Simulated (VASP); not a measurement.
# BN: single point with PBE+D3(BJ)

BN, a slab with vacuum:

```xyz
2
Lattice="2.5620 0.0000 0.0000 -1.2810 2.2188 0.0000 0.0000 0.0000 28.0000" Properties=species:S:1:pos:R:3 pbc="T T T"
B     0.0000    1.4792   14.3570
N     1.2810    0.7396   13.6430
```

```
Program             : VASP 6.6.1
Task                : single point
Functional          : PBE
Dispersion          : D3(BJ)
Potentials or basis : VASP PAW PBE potentials, release 64 (B, N)
Cutoff              : 520 eV
k mesh              : 12 × 12 × 1
Occupations         : gaussian, width 0.02 eV
Spin                : no spin polarisation
```

* Largest force: 9.824 eV/Å
* Band gap on the k mesh: 0.14 eV, direct
* Dispersion energy per atom: -0.073 eV

Forces in eV/Å, atoms in the order of the input:
```
B    0.000  0.000 -9.824
N    0.000  0.000  9.824
```

Levels at points of the mesh, in eV from the valence-band top:
| k point | band 1 | band 2 | band 3 | band 4 | band 5 | band 6 | band 7 | band 8 |
| --- | --- | --- | --- | --- | --- | --- | --- | --- |
| (0.00, 0.00, 0.00) | -17.33 | -6.34 | 0.00 | 0.00 | 0.14 | 2.95 | 3.42 | 4.38 |
| (0.50, 0.00, 0.00) | -14.12 | -8.23 | -2.46 | -2.43 | 0.84 | 6.02 | 9.61 | 10.17 |

Wall time 36 s on 1 thread of Intel(R) Xeon(R) 6975P-C (Granite Rapids) (shared host), peak memory 0.27 GiB.
